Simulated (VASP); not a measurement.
# MnS (Fm-3m) in VASP: notebook

Runs on MnS. Level: PBE+U. Tasks: relaxation of the atoms, single point.

Program: VASP 6.6.1. These are calculated values, not measurements. Logs are shortened: lines on timing, memory, paths and dates and some standing lists are left out, and cuts for length are marked.

### 1 The cell of the first run

It takes space group Fm-3m (No. 225, cubic). The conventional cell has a = 5.209 Å, b = 5.209 Å, c = 5.209 Å, α = 90.00°, β = 90.00°, γ = 90.00°. Mn (site symmetry m-3m) has 6 S at 2.60 Å within 3.4 Å. S (site symmetry m-3m) has 6 Mn at 2.60 Å within 3.4 Å.

### 2 Relaxation of the atoms, PBE+U, collinear spin, antiferromagnetic start

File INCAR:

```
SYSTEM = MnS
ALGO = Normal ; EDIFF = 1E-6
EDIFFG = -0.01 ; ENCUT = 520
GGA = PE ; IBRION = 2
ISIF = 2 ; ISMEAR = 0
ISPIN = 2 ; KPAR = 4
LASPH = .TRUE. ; LCHARG = .FALSE.
LDAU = .TRUE. ; LDAUJ = 0 0
LDAUL = 2 -1 ; LDAUPRINT = 1
LDAUTYPE = 2 ; LDAUU = 3.9 0
LMAXMIX = 4 ; LORBIT = 11
LREAL = .FALSE. ; LWAVE = .FALSE.
MAGMOM = 4.85 -4.85 0 0 ; NELM = 150
NSW = 60 ; PREC = Accurate
SIGMA = 0.05
```

File KPOINTS:

```
k-points
0
G
  8 8 8
  0 0 0
```

File POSCAR:

```
MnS
1.0
   -2.6045000000     -2.6045000000      5.2090000000
   -5.2090000000     -2.6045000000      2.6045000000
   -2.6045000000     -5.2090000000      2.6045000000
Mn S
2 2
Direct
    0.0000000000      0.0000000000      0.0000000000
    0.5000000000      0.5000000000      0.5000000000
    1.2499999971     -0.7500000029     -0.7500000029
    1.7500000029     -0.2499999971     -0.2499999971
```

Potentials or basis: VASP PAW PBE potentials, release 64 (Mn_pv, S).

On the command line:

```sh
> cat potpaw_PBE.64/Mn_pv/POTCAR potpaw_PBE.64/S/POTCAR > POTCAR
> mpirun -np 4 vasp_std > vasp.out
```

OUTCAR:

```text
SYSTEM = MnS
   EDIFF = 1E-6
   EDIFFG = -0.01
   ENCUT = 520
   GGA = PE
   IBRION = 2
   ISIF = 2
   ISMEAR = 0
   ISPIN = 2
   LASPH = .TRUE.
   LORBIT = 11
   LREAL = .FALSE.
   NELM = 150
   NSW = 60
   PREC = Accurate

 ion  position               nearest neighbor table
   1  0.000  0.000  0.000-   4 2.60   4 2.60   4 2.60   3 2.60   3 2.60   3 2.60
   2  0.500  0.500  0.500-   3 2.60   3 2.60   3 2.60   4 2.60   4 2.60   4 2.60
   3  0.250  0.250  0.250-   2 2.60   2 2.60   2 2.60   1 2.60   1 2.60   1 2.60
   4  0.750  0.750  0.750-   2 2.60   2 2.60   2 2.60   1 2.60   1 2.60   1 2.60

  LATTYP: Found a trigonal (rhomboedric) cell.
 ALAT       =     6.3796960351
 COS(alpha) =     0.8333333333

  Lattice vectors:

 A1 = (  -2.6045000000,  -2.6045000000,   5.2090000000)
 A2 = (  -5.2090000000,  -2.6045000000,   2.6045000000)
 A3 = (  -2.6045000000,  -5.2090000000,   2.6045000000)

Analysis of symmetry for initial positions (statically):
=====================================================================
 Subroutine PRICEL returns following result:

  LATTYP: Found a face centered cubic cell.
 ALAT       =     5.2090000000
[... 12 lines left out ...]
 Subroutine GETGRP returns: Found 12 space group operations
 (whereof 12 operations were pure point group operations)
 out of a pool of 12 trial point group operations.

The static configuration has the point symmetry D_3d.

Analysis of symmetry for dynamics (positions and initial velocities):
=====================================================================
 Subroutine PRICEL returns following result:

  LATTYP: Found a face centered cubic cell.
 ALAT       =     5.2090000000
[... 12 lines left out ...]
 Subroutine GETGRP returns: Found 12 space group operations
 (whereof 12 operations were pure point group operations)
 out of a pool of 12 trial point group operations.

The dynamic configuration has the point symmetry D_3d.

Analysis of structural, dynamic, and magnetic symmetry:
=====================================================================
 Subroutine PRICEL returns following result:

  LATTYP: Found a face centered cubic cell.
 ALAT       =     5.2090000000
[... 12 lines left out ...]
 Subroutine GETGRP returns: Found 12 space group operations
 (whereof 12 operations were pure point group operations)
 out of a pool of 12 trial point group operations.

The overall configuration has the point symmetry D_3d.

 Subroutine INISYM returns: Found 12 space group operations
 (whereof 12 operations are pure point group operations),
 and found     2 'primitive' translations

----------------------------------------------------------------------------------------

                                     Primitive cell

  volume of cell :      35.3348

  direct lattice vectors                    reciprocal lattice vectors
     2.604500000 -2.604500000  0.000000000     0.191975427 -0.191975427  0.191975427
    -0.000000000 -2.604500000 -2.604500000    -0.191975427 -0.191975427 -0.191975427
     2.604500000  0.000000000 -2.604500000     0.191975427  0.191975427 -0.191975427

  length of vectors
     3.683319223  3.683319223  3.683319223     0.332511194  0.332511194  0.332511194

  position of ions in fractional coordinates (direct lattice)
     0.000000000  0.000000000  0.000000000
[... 140 lines left out ...]

 occupancies and eigenvectors

  o =  0.0160  v =  0.0000  0.0000  0.0000  0.0000  0.0000 -0.8125 -0.3368  0.0133 -0.4756  0.0013      0.0000  0.0000  0.0000  0.0000  0.0000  0.0000  0.0000  0.0000  0.0000  0.0000
  o =  0.0160  v =  0.0000  0.0000  0.0000  0.0000  0.0000  0.0801  0.7437 -0.0013 -0.6636  0.0133      0.0000  0.0000  0.0000  0.0000  0.0000  0.0000  0.0000  0.0000  0.0000  0.0000
  o =  0.0161  v =  0.0000  0.0000  0.0000  0.0000  0.0000 -0.5774  0.5774 -0.0000  0.5774  0.0000      0.0000  0.0000  0.0000  0.0000  0.0000  0.0000  0.0000  0.0000  0.0000  0.0000
  o =  0.0908  v =  0.0000  0.0000  0.0000  0.0000  0.0000  0.0109  0.0054  0.9999  0.0055  0.0025      0.0000  0.0000  0.0000  0.0000  0.0000  0.0000  0.0000  0.0000  0.0000  0.0000
  o =  0.0908  v =  0.0000  0.0000  0.0000  0.0000  0.0000 -0.0000 -0.0094 -0.0025  0.0094  0.9999      0.0000  0.0000  0.0000  0.0000  0.0000  0.0000  0.0000  0.0000  0.0000  0.0000
  o =  0.9312  v = -0.1367  0.6277 -0.0092 -0.7644 -0.0540  0.0000  0.0000  0.0000  0.0000  0.0000      0.0000  0.0000  0.0000  0.0000  0.0000  0.0000  0.0000  0.0000  0.0000  0.0000
  o =  0.9312  v =  0.8037  0.5202  0.0540  0.2835 -0.0092  0.0000  0.0000  0.0000  0.0000  0.0000      0.0000  0.0000  0.0000  0.0000  0.0000  0.0000  0.0000  0.0000  0.0000  0.0000
  o =  0.9314  v = -0.5774  0.5774 -0.0000  0.5774 -0.0000  0.0000  0.0000  0.0000  0.0000  0.0000      0.0000  0.0000  0.0000  0.0000  0.0000  0.0000  0.0000  0.0000  0.0000  0.0000
  o =  0.9519  v =  0.0447  0.0224 -0.9985  0.0224  0.0000  0.0000  0.0000  0.0000  0.0000  0.0000      0.0000  0.0000  0.0000  0.0000  0.0000  0.0000  0.0000  0.0000  0.0000  0.0000
  o =  0.9519  v =  0.0000  0.0387  0.0000 -0.0387  0.9985  0.0000  0.0000  0.0000  0.0000  0.0000      0.0000  0.0000  0.0000  0.0000  0.0000  0.0000  0.0000  0.0000  0.0000  0.0000

atom =   2  type =  1  l = 2

 onsite density matrix

spin component  1

  0.0160 -0.0000  0.0008 -0.0000  0.0000
 -0.0000  0.0160  0.0004  0.0000 -0.0007
  0.0008  0.0004  0.0908  0.0004  0.0000
 -0.0000  0.0000  0.0004  0.0160  0.0007
  0.0000 -0.0007  0.0000  0.0007  0.0908

spin component  2

  0.9313 -0.0001 -0.0009 -0.0001  0.0000
 -0.0001  0.9313 -0.0005  0.0001  0.0008
 -0.0009 -0.0005  0.9519 -0.0005 -0.0000
 -0.0001  0.0001 -0.0005  0.9313 -0.0008
  0.0000  0.0008 -0.0000 -0.0008  0.9519

 occupancies and eigenvectors

  o =  0.0160  v =  0.8127  0.4734 -0.0133  0.3393  0.0013  0.0000  0.0000  0.0000  0.0000  0.0000      0.0000  0.0000  0.0000  0.0000  0.0000  0.0000  0.0000  0.0000  0.0000  0.0000
  o =  0.0160  v = -0.0774  0.6651  0.0013 -0.7426  0.0133  0.0000  0.0000  0.0000  0.0000  0.0000      0.0000  0.0000  0.0000  0.0000  0.0000  0.0000  0.0000  0.0000  0.0000  0.0000
  o =  0.0161  v =  0.5774 -0.5774  0.0000 -0.5774  0.0000  0.0000  0.0000  0.0000  0.0000  0.0000      0.0000  0.0000  0.0000  0.0000  0.0000  0.0000  0.0000  0.0000  0.0000  0.0000
  o =  0.0908  v = -0.0108 -0.0067 -0.9897 -0.0040  0.1425  0.0000  0.0000  0.0000  0.0000  0.0000      0.0000  0.0000  0.0000  0.0000  0.0000  0.0000  0.0000  0.0000  0.0000  0.0000
  o =  0.0908  v =  0.0016 -0.0086  0.1425  0.0101  0.9897  0.0000  0.0000  0.0000  0.0000  0.0000      0.0000  0.0000  0.0000  0.0000  0.0000  0.0000  0.0000  0.0000  0.0000  0.0000
  o =  0.9312  v =  0.0000  0.0000  0.0000  0.0000  0.0000 -0.0832  0.6607 -0.0056 -0.7440 -0.0545      0.0000  0.0000  0.0000  0.0000  0.0000  0.0000  0.0000  0.0000  0.0000  0.0000
  o =  0.9312  v =  0.0000  0.0000  0.0000  0.0000  0.0000  0.8110  0.4776  0.0545  0.3334 -0.0056      0.0000  0.0000  0.0000  0.0000  0.0000  0.0000  0.0000  0.0000  0.0000  0.0000
  o =  0.9314  v =  0.0000  0.0000  0.0000  0.0000  0.0000 -0.5774  0.5774 -0.0000  0.5774 -0.0000      0.0000  0.0000  0.0000  0.0000  0.0000  0.0000  0.0000  0.0000  0.0000  0.0000
  o =  0.9519  v =  0.0000  0.0000  0.0000  0.0000  0.0000  0.0000  0.0387  0.0000 -0.0387  0.9985      0.0000  0.0000  0.0000  0.0000  0.0000  0.0000  0.0000  0.0000  0.0000  0.0000
  o =  0.9519  v =  0.0000  0.0000  0.0000  0.0000  0.0000  0.0447  0.0224 -0.9985  0.0224  0.0000      0.0000  0.0000  0.0000  0.0000  0.0000  0.0000  0.0000  0.0000  0.0000  0.0000

 number of electron      38.0000015 magnetization      -0.0000000

 Free energy of the ion-electron system (eV)
  ---------------------------------------------------
  ext. energy  EPLUGINS =         0.00000000
  ---------------------------------------------------
  free energy    TOTEN  =       -26.05509708 eV

  energy without entropy =      -26.05509708  energy(sigma->0) =      -26.05509708

 E-fermi :   6.1557     XC(G=0): -10.6035

 val. band max:        5.8158288051   @ k =   0.5000   0.5000   0.5000
 cond. band min:       8.0586441171   @ k =   0.5000   0.5000   0.0000
 fundamental gap:      2.2428153120
 Fermi energy:         6.1557044489

 spin component 1

 k-point     1 :       0.0000    0.0000    0.0000
  band No.  band energies     occupation
      1     -44.1820      1.00000
      2     -44.1779      1.00000
      3     -44.1779      1.00000
      4     -39.3521      1.00000
      5     -39.3521      1.00000
      6     -39.3502      1.00000
[... 1241 lines left out ...]
     22       9.5687      0.00000
     23       9.6868      0.00000

 [... further k-points ...]

------------------------ aborting loop because EDIFF is reached ----------------------------------------

  FORCE on cell =-STRESS in cart. coord.  units (eV):
  Direction    XX          YY          ZZ          XY          YZ          ZX
  --------------------------------------------------------------------------------------
  -------------------------------------------------------------------------------------
  Total        1.1291542      1.1291542      1.1291542     -0.0804481      0.0804481      0.0804481
  in kB       25.5994566     25.5994566     25.5994566     -1.8238684      1.8238684      1.8238684
  external PRESSURE =      25.5994566 kB  Pullay stress =       0.0000000 kB

 VOLUME and BASIS-vectors are now :
 -----------------------------------------------------------------------------
  energy-cutoff  :      520.00
  volume of cell :       70.67
      direct lattice vectors                 reciprocal lattice vectors
    -2.604500000 -2.604500000  5.209000000     0.095987714  0.095987714  0.287963141
    -5.209000000 -2.604500000  2.604500000    -0.287963141  0.095987714 -0.095987714
    -2.604500000 -5.209000000  2.604500000     0.095987714 -0.287963141 -0.095987714

 POSITION                                       TOTAL-FORCE (eV/Angst)
 -----------------------------------------------------------------------------------
      0.00000      0.00000      0.00000         0.000000      0.000000      0.000000
     -5.20900     -5.20900      5.20900         0.000000      0.000000      0.000000
     -2.60450     -2.60450      2.60450         0.000000      0.000000      0.000000
     -7.81350     -7.81350      7.81350        -0.000000     -0.000000     -0.000000
 -----------------------------------------------------------------------------------
    total drift:                                0.000000      0.000000     -0.000000

  FREE ENERGIE OF THE ION-ELECTRON SYSTEM (eV)
  ---------------------------------------------------
  free  energy   TOTEN  =       -26.0550970795 eV

  energy  without entropy=      -26.0550970795  energy(sigma->0) =      -26.05509708

 reached required accuracy - stopping structural energy minimisation

 total charge

# of ion       s       p       d       tot
------------------------------------------
    1        0.214   6.166   4.910  11.290
    2        0.214   6.166   4.910  11.290
    3        1.321   2.458   0.000   3.779
    4        1.321   2.458   0.000   3.779
--------------------------------------------------
tot          3.070  17.247   9.819  30.137

 magnetization (x)

# of ion       s       p       d       tot
------------------------------------------
    1        0.025   0.020   4.458   4.503
    2       -0.025  -0.020  -4.458  -4.503
    3        0.000   0.000   0.000   0.000
    4        0.000   0.000   0.000   0.000
--------------------------------------------------
tot          0.000   0.000   0.000   0.000
```

It took 92 s on 4 MPI ranks of Intel Xeon 6975P-C (Granite Rapids), shared host; peak memory 0.51 GiB.

What came out:

| Item | Value |
| --- | --- |
| Free energy | -26.0551 eV |
| Pressure after relaxing | 2.6 GPa |
| Band gap on the k mesh | 2.24 eV |
| Net moment | 0.00 μB per cell |
| Site moments | Mn +4.50, -4.50; S +0.00 μB |
| Valence electrons inside the program's atomic spheres | Mn 11.29; S 3.78 |

Final structure:
```xyz
4
Lattice="-2.6045 -2.6045 5.2090 -5.2090 -2.6045 2.6045 -2.6045 -5.2090 2.6045" Properties=species:S:1:pos:R:3 pbc="T T T"
Mn    0.0000    0.0000    0.0000
Mn   -5.2090   -5.2090    5.2090
S    -2.6045   -2.6045    2.6045
S    -7.8135   -7.8135    7.8135
```

Eigenvalues of the final occupation matrices:
```
    site  spin  trace               eigenvalues
site 1 d     1   4.70  0.93 0.93 0.93 0.95 0.95
site 1 d     2   0.23  0.02 0.02 0.02 0.09 0.09
site 2 d     1   0.23  0.02 0.02 0.02 0.09 0.09
site 2 d     2   4.70  0.93 0.93 0.93 0.95 0.95
```

Caveat: the relaxation stopped at its first step, so nothing moved; the antiferromagnetic order is the one typed at the start, and another may lie lower. The state reached can hang on the start; a lower one may exist.

### 3 Single point, PBE+U, collinear spin, ferromagnetic start

File INCAR:

```
SYSTEM = MnS
ALGO = Normal
EDIFF = 1E-6
ENCUT = 520
GGA = PE
ISIF = 2
ISMEAR = 0
ISPIN = 2
LASPH = .True.
LCHARG = .False.
LDAU = .True.
LDAUJ = 0 0
LDAUL = 2 -1
LDAUPRINT = 1
LDAUTYPE = 2
LDAUU = 3.9 0
LMAXMIX = 4
LORBIT = 11
LREAL = .False.
LWAVE = .False.
MAGMOM = 5 0
NBANDS = 20
NELM = 150
PREC = Accurate
SIGMA = 0.05
```

File KPOINTS:

```
k-points
0
Gamma
  5 5 5
  0 0 0
```

File POSCAR:

```
MnS
1.0
    0.0000000000      2.6045000000      2.6045000000
    2.6045000000      0.0000000000      2.6045000000
    2.6045000000      2.6045000000      0.0000000000
Mn S
1 1
Direct
    0.0000000000      0.0000000000      0.0000000000
    0.5000000000      0.5000000000      0.5000000000
```

Potentials or basis: VASP PAW PBE potentials, release 64 (Mn_pv, S).

On the command line:

```sh
> cat potpaw_PBE.64/Mn_pv/POTCAR potpaw_PBE.64/S/POTCAR > POTCAR
> mpirun -np 1 vasp_std > vasp.out
```

Run time: 7.9 s. Hardware: 1 thread of Intel Xeon 6975P-C (Granite Rapids), shared host; peak memory 0.17 GiB.

The run converged. Its results:

- Free energy: -12.9555 eV
- Pressure: 4.3 GPa
- Band gap on the k mesh: 0.72 eV (least direct gap 2.64 eV)
- Net moment: 5.00 μB per cell
- Site moments: Mn +4.59; S +0.09 μB
- Valence electrons inside the program's atomic spheres: Mn 11.28; S 3.79

Levels at points of the mesh, in eV from the valence-band top:
Spin up:
```csv
k point,band 10,band 11,band 12,band 13,band 14,band 15
"(0.00, 0.00, 0.00)",-1.37,-1.37,-1.37,2.08,8.61,8.61
```
Spin down:
```
           k point  band 4  band 5  band 6  band 7  band 8  band 9  band 10  band 11
(0.00, 0.00, 0.00)  -13.81   -1.18   -1.18   -1.18    2.10    2.10     2.10     2.11
```

Eigenvalues of the final occupation matrices:
| site | spin | trace | eigenvalues |
| --- | --- | --- | --- |
| site 1 d | 1 | 4.71 | 0.93 0.93 0.93 0.96 0.96 |
| site 1 d | 2 | 0.20 | 0.01 0.01 0.01 0.08 0.08 |

Caveat: the cell stands under pressure; an odd mesh through Γ misses points on the zone boundary, where band edges can lie; a cell with one magnetic atom can't hold antiferromagnetic order, which such compounds often take. The state reached can hang on the start; a lower one may exist.

### 4 Single point, PBE+U, collinear spin, ferromagnetic start (18.70 Å³/atom)

File INCAR:

```
SYSTEM = MnS
PREC     = Accurate       ! precision mode
ENCUT    = 520            ! plane-wave cutoff, eV
EDIFF    = 1E-6           ! SCF threshold, eV
ISMEAR   = 0              ! smearing method
SIGMA    = 0.05           ! smearing width, eV
LREAL    = .False.        ! projectors in reciprocal space
LASPH    = .True.         ! aspherical terms in the spheres
NELM     = 150            ! most SCF steps
ALGO     = Normal         ! electronic algorithm
ISIF     = 2              ! what is computed and relaxed
LWAVE    = .False.        ! write WAVECAR
LCHARG   = .False.        ! write CHGCAR
ISPIN    = 2              ! spin polarisation
MAGMOM   = 5 0.11         ! initial moments
LORBIT   = 11             ! projections on sites
LMAXMIX  = 4              ! l up to which the mixer works
LDAU     = .True.         ! DFT+U
LDAUTYPE = 2            
LDAUL    = 2 -1           ! shell
LDAUU    = 3.9 0          ! U, eV
LDAUJ    = 0 0          
LDAUPRINT= 1            
GGA      = PE             ! functional
NBANDS   = 20             ! bands
```

File KPOINTS:

```
regular mesh
0
Gamma
  8 8 8
  0 0 0
```

File POSCAR:

```
MnS
1.0
    0.0000000000      2.6543122982      2.6543122982
    2.6543122982      0.0000000000      2.6543122982
    2.6543122982      2.6543122982      0.0000000000
Mn S
1 1
Direct
    0.0000000000      0.0000000000      0.0000000000
    0.5000000000      0.5000000000      0.5000000000
```

On the command line:

```sh
> cat potpaw_PBE.64/Mn_pv/POTCAR potpaw_PBE.64/S/POTCAR > POTCAR
> mpirun -np 1 vasp_std > vasp.out
```

It took 18 s on 1 thread of Intel Xeon 6975P-C (Granite Rapids), shared host; peak memory 0.18 GiB.

Results (log left out):

| Quantity | Value |
| --- | --- |
| Free energy | -12.9909 eV |
| Pressure | -0.6 GPa |
| Band gap on the k mesh | 0.89 eV (least direct gap 2.70 eV) |
| Net moment | 5.00 μB per cell |
| Site moments | Mn +4.61; S +0.07 μB |
| Valence electrons inside the program's atomic spheres | Mn 11.24; S 3.76 |

Levels at points of the mesh, in eV from the valence-band top:
Spin up:
```
           k point  band 10  band 11  band 12  band 13  band 14  band 15
(0.00, 0.00, 0.00)    -1.25    -1.25    -1.25     1.74     8.59     8.59
(0.50, 0.00, 0.00)    -3.71     0.00     0.00     3.19     5.72     5.72
(0.50, 0.50, 0.00)    -3.84    -2.78    -2.78     1.06     5.39    10.15
```
Spin down:
| k point | band 4 | band 5 | band 6 | band 7 | band 8 | band 9 | band 10 | band 11 |
| --- | --- | --- | --- | --- | --- | --- | --- | --- |
| (0.00, 0.00, 0.00) | -13.42 | -1.08 | -1.08 | -1.08 | 2.26 | 2.26 | 2.27 | 2.27 |
| (0.50, 0.00, 0.00) | -12.26 | -5.52 | -2.33 | -2.33 | 3.42 | 3.42 | 3.49 | 3.76 |
| (0.50, 0.50, 0.00) | -12.06 | -4.78 | -2.52 | -2.52 | 0.89 | 2.55 | 2.74 | 3.70 |

Eigenvalues of the final occupation matrices:
```tsv
site	spin	trace	eigenvalues
site 1 d	1	4.71	0.93 0.93 0.93 0.95 0.95
site 1 d	2	0.18	0.01 0.01 0.01 0.07 0.07
```

Caveat: a cell with one magnetic atom can't hold antiferromagnetic order, which such compounds often take.

(Continued in part 2 of 2.)
